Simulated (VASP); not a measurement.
# AcTe (Pm-3m) in VASP: notebook

AcTe is run at these levels: PBE; tasks: single point.

All numbers are computed with VASP 6.6.1; they aren't measurements. Logs are shortened: lines on timing, memory, paths and dates and some standing lists are left out, and cuts for length are marked.

## 1. The cell of the first run

The structure is cubic, space group Pm-3m (No. 221). Conventional cell: a = 4.104 Å, b = 4.104 Å, c = 4.104 Å, α = 90.00°, β = 90.00°, γ = 90.00°. Within 4.7 Å of Ac (site symmetry m-3m) lie 8 Te at 3.55 Å and 6 Ac at 4.10 Å. Within 4.7 Å of Te (site symmetry m-3m) lie 8 Ac at 3.55 Å and 6 Te at 4.10 Å.

## 2. Single point, PBE

Contents of INCAR:

```
PREC = Accurate
ENCUT = 520
EDIFF = 1E-7
ISMEAR = 0
SIGMA = 0.05
LREAL = False
LASPH = True
NELM = 100
ALGO = Normal
ISIF = 2
LWAVE = False
LCHARG = False
GGA = PE
NBANDS = 16
```

Contents of KPOINTS:

```
regular mesh
0
Gamma
  10 10 10
```

Contents of POSCAR:

```
AcTe
1.0
    4.1035200783      0.0000000000      0.0000000000
    0.0000000000      4.1035200783      0.0000000000
    0.0000000000      0.0000000000      4.1035200783
Ac Te
1 1
Direct
    0.0000000000      0.0000000000      0.0000000000
    0.5000000000      0.5000000000      0.5000000000
```

Potentials or basis: VASP PAW PBE potentials, release 64 (Ac, Te).

Launch:

```sh
$ cat potpaw_PBE.64/Ac/POTCAR potpaw_PBE.64/Te/POTCAR > POTCAR
$ mpirun -np 1 vasp_std > vasp.out
```

OUTCAR:

```text
PREC = Accurate
   ENCUT = 520
   EDIFF = 1E-7
   ISMEAR = 0
   LREAL = False
   LASPH = True
   NELM = 100
   ISIF = 2
   GGA = PE

 ion  position               nearest neighbor table
   1  0.000  0.000  0.000-   2 3.55   2 3.55   2 3.55   2 3.55   2 3.55   2 3.55   2 3.55   2 3.55

   2  0.500  0.500  0.500-   1 3.55   1 3.55   1 3.55   1 3.55   1 3.55   1 3.55   1 3.55   1 3.55

  LATTYP: Found a simple cubic cell.
 ALAT       =     4.1035200783

  Lattice vectors:

 A1 = (   4.1035200783,   0.0000000000,   0.0000000000)
 A2 = (   0.0000000000,   4.1035200783,   0.0000000000)
 A3 = (   0.0000000000,   0.0000000000,   4.1035200783)

Analysis of symmetry for initial positions (statically):
=====================================================================
 Subroutine PRICEL returns:
 Original cell was already a primitive cell.

 Routine SETGRP: Setting up the symmetry group for a
 simple cubic supercell.

 Subroutine GETGRP returns: Found 48 space group operations
 (whereof 48 operations were pure point group operations)
 out of a pool of 48 trial point group operations.

The static configuration has the point symmetry O_h .

Analysis of symmetry for dynamics (positions and initial velocities):
=====================================================================
 Subroutine PRICEL returns:
 Original cell was already a primitive cell.

 Routine SETGRP: Setting up the symmetry group for a
 simple cubic supercell.

 Subroutine GETGRP returns: Found 48 space group operations
 (whereof 48 operations were pure point group operations)
 out of a pool of 48 trial point group operations.

The dynamic configuration has the point symmetry O_h .

 Subroutine INISYM returns: Found 48 space group operations
 (whereof 48 operations are pure point group operations),
 and found     1 'primitive' translations

----------------------------------------------------------------------------------------

                                     Primitive cell

  volume of cell :      69.0987

  direct lattice vectors                    reciprocal lattice vectors
     4.103520078  0.000000000  0.000000000     0.243693215  0.000000000  0.000000000
     0.000000000  4.103520078  0.000000000     0.000000000  0.243693215  0.000000000
     0.000000000  0.000000000  4.103520078     0.000000000  0.000000000  0.243693215

  length of vectors
     4.103520078  4.103520078  4.103520078     0.243693215  0.243693215  0.243693215

  position of ions in fractional coordinates (direct lattice)
     0.000000000  0.000000000  0.000000000
     0.500000000  0.500000000  0.500000000

  ion indices of the primitive-cell ions
   primitive index   ion index
                 1           1
                 2           2

----------------------------------------------------------------------------------------

 KPOINTS: regular mesh

Automatic generation of k-mesh.
 Grid dimensions read from file:
 generate k-points for:   10   10   10

 Generating k-lattice:

  Cartesian coordinates                     Fractional coordinates (reciprocal lattice)
     0.024369321  0.000000000  0.000000000     0.100000000  0.000000000  0.000000000
     0.000000000  0.024369321  0.000000000     0.000000000  0.100000000  0.000000000
     0.000000000  0.000000000  0.024369321     0.000000000  0.000000000  0.100000000

  Length of vectors
     0.024369321  0.024369321  0.024369321

  Shift w.r.t. Gamma in fractional coordinates (k-lattice)
     0.000000000  0.000000000  0.000000000

 Subroutine IBZKPT returns following result:
 ===========================================

 Found     56 irreducible k-points:

 Following reciprocal coordinates:
            Coordinates               Weight
  0.000000  0.000000  0.000000      1.000000
  0.100000  0.000000  0.000000      6.000000
  0.200000  0.000000  0.000000      6.000000
  0.300000  0.000000  0.000000      6.000000
  0.400000  0.000000  0.000000      6.000000
  0.500000  0.000000  0.000000      3.000000
[... 16 lines left out ...]
  0.200000  0.100000  0.100000     24.000000
  0.300000  0.100000  0.100000     24.000000
 [... further k-points ...]
   k-points           NKPTS =     56   k-points in BZ     NKDIM =     56   number of bands    NBANDS=     16
   number of dos      NEDOS =    301   number of ions     NIONS =      2
   total plane-waves  NPLWV =  32768
   dimension x,y,z NGX =    32 NGY =   32 NGZ =   32
   dimension x,y,z NGXF=    64 NGYF=   64 NGZF=   64
   ions per type =               1   1
   NGX,Y,Z   is equivalent  to a cutoff of  12.96, 12.96, 12.96 a.u.
   NGXF,Y,Z  is equivalent  to a cutoff of  25.93, 25.93, 25.93 a.u.
 SYSTEM =  unknown system
   PREC   = accura    normal or accurate (medium, high low for compatibility)
   ISTART =      0    job   : 0-new  1-cont  2-samecut
   ICHARG =      2    charge: 1-file 2-atom 10-const
   ISPIN  =      1    spin polarized calculation?
   LNONCOLLINEAR =      F non collinear calculations
   LSORBIT =      F    spin-orbit coupling
   LASPH  =      T    aspherical Exc in radial PAW
   ENCUT  =  520.0 eV  38.22 Ry    6.18 a.u.   7.63  7.63  7.63*2*pi/ulx,y,z
   NELM   =    100;   NELMIN=  2; NELMDL= -5     # of ELM steps
   EDIFF  = 0.1E-06   stopping-criterion for ELM
   LREAL  =      F    real-space projection
   EDIFFG = 0.1E-05   stopping-criterion for IOM
   NSW    =      0    number of steps for IOM
   IBRION =     -1    ionic relax: 0-MD 1-quasi-New 2-CG
   NFREE  =      0    steps in history (QN), initial steepest desc. (CG)
   ISIF   =      2    stress and relaxation
   ISYM   =      2    0-nonsym 1-usesym 2-fastsym
   POTIM  = 0.5000    time-step for ionic-motion
   TEBEG  =    0.0;   TEEND  =   0.0 temperature during run
   PSTRESS=    0.0 pullay stress
   NELECT =      17.0000    total number of electrons
   NUPDOWN=      -1.0000    fix difference up-down
   EMIN   =  10.00;   EMAX   =-10.00  energy-range for DOS
[... 5 lines left out ...]
     AMIX     =   0.40;   BMIX     =  1.00
     AMIX_MAG =   1.60;   BMIX_MAG =  1.00
  volume/ion in A,a.u.               =      34.55       233.15
  Fermi-wavevector in a.u.,A,eV,Ry     =   1.025812  1.938504 14.317287  1.052291
  Thomas-Fermi vector in A             =   2.159672
   LORBIT       =      0    0 simple, 1 ext, 2 COOP (PROOUT), +10 PAW based schemes
   GGA     = PE    functional components
   LHFCALC =     F    Hartree Fock is set to
   AEXX    =    0.0000 exact exchange contribution
   IVDW    =     0    specifies the selected vdW correction
   LEPSILON=     F    determine dielectric tensor
   LRPA    =     F    only Hartree local field effects (RPA)
 non-spin polarized calculation
 Gauss-broadening in eV      SIGMA  =   0.05
  energy-cutoff  :      520.00
  volume of cell :       69.10
 maximum number of plane-waves:      1876
 NGX is ok and might be reduce to    32
   NGX = 15   NGY = 15   NGZ = 15

 number of electron      17.0000000 magnetization

 Free energy of the ion-electron system (eV)
  ---------------------------------------------------
  ext. energy  EPLUGINS =         0.00000000
  ---------------------------------------------------
  free energy    TOTEN  =        -9.96810713 eV

  energy without entropy =       -9.96428046  energy(sigma->0) =       -9.96619380

 E-fermi :   7.8453     XC(G=0):  -9.8502

 val. band max:        7.8334696918   @ k =   0.5000   0.4000   0.2000
 cond. band min:       7.8463260162   @ k =   0.2000   0.2000   0.1000
 fundamental gap:      0.0128563244
 Fermi energy:         7.8453325875

 k-point     1 :       0.0000    0.0000    0.0000
  band No.  band energies     occupation
      1     -28.1405      2.00000
      2      -7.6775      2.00000
      3      -7.6775      2.00000
      4      -7.6775      2.00000
      5      -4.3308      2.00000
      6       6.0638      2.00000
[... 8 lines left out ...]
     15      11.8158      0.00000
     16      11.8158      0.00000

 k-point     2 :       0.1000    0.0000    0.0000
  band No.  band energies     occupation
      1     -28.1383      2.00000
      2      -7.7672      2.00000
      3      -7.6703      2.00000
      4      -7.6703      2.00000
      5      -4.2228      2.00000
      6       5.3013      2.00000
[... 8 lines left out ...]
     15      11.6286      0.00000
     16      12.1257      0.00000

 k-point     3 :       0.2000    0.0000    0.0000
  band No.  band energies     occupation
      1     -28.1327      2.00000
      2      -7.9824      2.00000
      3      -7.6513      2.00000
      4      -7.6513      2.00000
      5      -3.9485      2.00000
      6       4.2119      2.00000
[... 8 lines left out ...]
     15      11.5247      0.00000
     16      12.5452      0.00000

 k-point     4 :       0.3000    0.0000    0.0000
  band No.  band energies     occupation
      1     -28.1257      2.00000
      2      -8.2192      2.00000
      3      -7.6275      2.00000
      4      -7.6275      2.00000
      5      -3.6123      2.00000
      6       3.2542      2.00000
[... 8 lines left out ...]
     15      11.6605      0.00000
     16      12.4096      0.00000
[... 324 lines left out ...]
 k-point    22 :       0.1000    0.1000    0.1000
  band No.  band energies     occupation
      1     -28.1340      2.00000
      2      -7.7961      2.00000
      3      -7.7231      2.00000
      4      -7.7231      2.00000
      5      -4.0412      2.00000
      6       4.9946      2.00000
[... 8 lines left out ...]
     15      12.1905      0.00000
     16      12.2043      0.00000

 k-point    23 :       0.2000    0.1000    0.1000
  band No.  band energies     occupation
      1     -28.1284      2.00000
      2      -7.9642      2.00000
      3      -7.7297      2.00000
      4      -7.7030      2.00000
      5      -3.8251      2.00000
      6       4.2275      2.00000
[... 8 lines left out ...]
     15      12.1639      0.00000
     16      12.3599      0.00000

 k-point    24 :       0.3000    0.1000    0.1000
  band No.  band energies     occupation
      1     -28.1215      2.00000
      2      -8.1855      2.00000
      3      -7.7006      2.00000
      4      -7.6780      2.00000
      5      -3.5648      2.00000
      6       3.4084      2.00000
[... 8 lines left out ...]
     15      11.7131      0.00000
     16      12.5533      0.00000

 [... further k-points ...]

------------------------ aborting loop because EDIFF is reached ----------------------------------------

  FORCE on cell =-STRESS in cart. coord.  units (eV):
  Direction    XX          YY          ZZ          XY          YZ          ZX
  --------------------------------------------------------------------------------------
  -------------------------------------------------------------------------------------
  Total       -0.5616528     -0.5616528     -0.5616528     -0.0000000     -0.0000000      0.0000000
  in kB      -13.0229338    -13.0229338    -13.0229338     -0.0000000     -0.0000000      0.0000000
  external PRESSURE =     -13.0229338 kB  Pullay stress =       0.0000000 kB

 VOLUME and BASIS-vectors are now :
 -----------------------------------------------------------------------------
  energy-cutoff  :      520.00
  volume of cell :       69.10
      direct lattice vectors                 reciprocal lattice vectors
     4.103520078  0.000000000  0.000000000     0.243693215  0.000000000  0.000000000
     0.000000000  4.103520078  0.000000000     0.000000000  0.243693215  0.000000000
     0.000000000  0.000000000  4.103520078     0.000000000  0.000000000  0.243693215

 POSITION                                       TOTAL-FORCE (eV/Angst)
 -----------------------------------------------------------------------------------
      0.00000      0.00000      0.00000         0.000000      0.000000      0.000000
      2.05176      2.05176      2.05176         0.000000      0.000000      0.000000
 -----------------------------------------------------------------------------------
    total drift:                                0.000000      0.000000     -0.000000

  FREE ENERGIE OF THE ION-ELECTRON SYSTEM (eV)
  ---------------------------------------------------
  free  energy   TOTEN  =        -9.9681071329 eV

  energy  without entropy=       -9.9642804578  energy(sigma->0) =       -9.96619380
```

It took 22 s on 1 thread of Intel Xeon 6975P-C (Granite Rapids), shared host; peak memory 0.23 GiB.

Results:

* Free energy: -9.9681 eV
* Pressure: -1.3 GPa
* Band gap on the k mesh: zero (an odd number of electrons rules out a gap without spin polarisation)

Caveat: spin-orbit coupling is left out, which moves the levels of the heavy elements; an odd number of electrons without spin polarisation forces a metal; a magnetic or distorted state may lie lower.

## 3. Single point, PBE (32.98 Å³/atom)

This run uses another cell than the first one, of 32.98 Å³/atom.

Contents of INCAR:

```
SYSTEM = AcTe
PREC     = Accurate       ! precision mode
ENCUT    = 520            ! plane-wave cutoff, eV
EDIFF    = 1E-6           ! SCF threshold, eV
ISMEAR   = 0              ! smearing method
SIGMA    = 0.05           ! smearing width, eV
LREAL    = .False.        ! projectors in reciprocal space
LASPH    = .True.         ! aspherical terms in the spheres
NELM     = 100            ! most SCF steps
ALGO     = Normal         ! electronic algorithm
ISIF     = 2              ! what is computed and relaxed
LWAVE    = .False.        ! write WAVECAR
LCHARG   = .False.        ! write CHGCAR
GGA      = PE             ! functional
NBANDS   = 16             ! bands
```

Contents of KPOINTS:

```
Automatic mesh
0
Gamma
  10 10 10
  0 0 0
```

Contents of POSCAR:

```
AcTe
1.0
    4.0403753279      0.0000000000      0.0000000000
    0.0000000000      4.0403753279      0.0000000000
    0.0000000000      0.0000000000      4.0403753279
Ac Te
1 1
Direct
    0.0000000000      0.0000000000      0.0000000000
    0.5000000000      0.5000000000      0.5000000000
```

Potentials or basis: VASP PAW PBE potentials, release 64 (Ac, Te).

Launch:

```sh
$ cat potpaw_PBE.64/Ac/POTCAR potpaw_PBE.64/Te/POTCAR > POTCAR
$ mpirun -np 1 vasp_std > vasp.out
```

It took 22 s on 1 thread of Intel Xeon 6975P-C (Granite Rapids), shared host; peak memory 0.23 GiB.

Results (log left out):

```yaml
Free_energy: -9.9712 eV
Pressure: 1.1 GPa
Band_gap_on_the_k_mesh: zero (an odd number of electrons rules out a gap without spin polarisation)
```

Levels at points of the mesh, in eV from the Fermi level:
| k point | band 7 | band 8 | band 9 | band 10 | band 11 | band 12 |
| --- | --- | --- | --- | --- | --- | --- |
| (0.00, 0.00, 0.00) | -1.76 | -1.76 | -1.28 | -1.28 | 0.96 | 3.72 |
| (0.50, 0.00, 0.00) | -2.49 | -2.49 | -0.36 | 1.89 | 3.40 | 3.78 |
| (0.50, 0.50, 0.00) | -3.57 | -1.53 | -1.18 | 1.34 | 1.48 | 1.48 |
| (0.50, 0.50, 0.50) | -5.00 | -5.00 | 3.42 | 3.42 | 3.42 | 5.08 |

Caveat: spin-orbit coupling is left out, which moves the levels of the heavy elements; an odd number of electrons without spin polarisation forces a metal; a magnetic or distorted state may lie lower.

The gap in the log of VASP goes by the Fermi energy; the results here count the filled bands.